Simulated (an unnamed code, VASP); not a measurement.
## Na in VASP and in the unnamed code

```
Na
1.0
     0.00000    2.68121    2.68121
     2.68121    0.00000    2.68121
     2.68121    2.68121    0.00000
Na
2
Direct
  0.87500 0.87500 0.87500
  0.12500 0.12500 0.12500
```

Change from the starting cell: volume scaled by 0.4, crystal datasets.

Alike in both runs: task single point; functional LDA; k mesh 10 × 10 × 10; occupations fermi-dirac, width 0.08 eV; no spin polarisation.

|  | VASP | unnamed code |
| --- | --- | --- |
| version | VASP 6.6.1 | unnamed code |
| potentials or method | VASP PAW LDA potentials, release 64 (Na_pv), cutoff 520 eV | all-electron PAW with datasets made for the crystal, scalar-relativistic |

|  | VASP | unnamed code | unnamed code less VASP |
| --- | --- | --- | --- |
| pressure (GPa) | 16.4 | 16.4 | -0.01 |

LDA's correlation is that of Perdew and Zunger in VASP and of Perdew and Wang (1992) in the unnamed code. The unnamed code ran all-electron here, and VASP with PAW potentials.

Run times:

|  | VASP | unnamed code |
| --- | --- | --- |
| wall time | not given | 3.8 s |
| run on | 1 core | 1 thread |
| processor | Intel Xeon Platinum 8275CL (Skylake/Cascade Lake) | Arm Neoverse V1 |
| launch command | `mpirun -np 1 vasp_std > vasp.out` | `dft run input.yaml --threads 1 --pin off --max-ram 2048MiB --backend cpu --events-out ev --progress --plain --runs-dir out` |

Each time is that of a single run on a shared host, so it is rough. A run may also have computed things that aren't shown. The unnamed code was a development build.
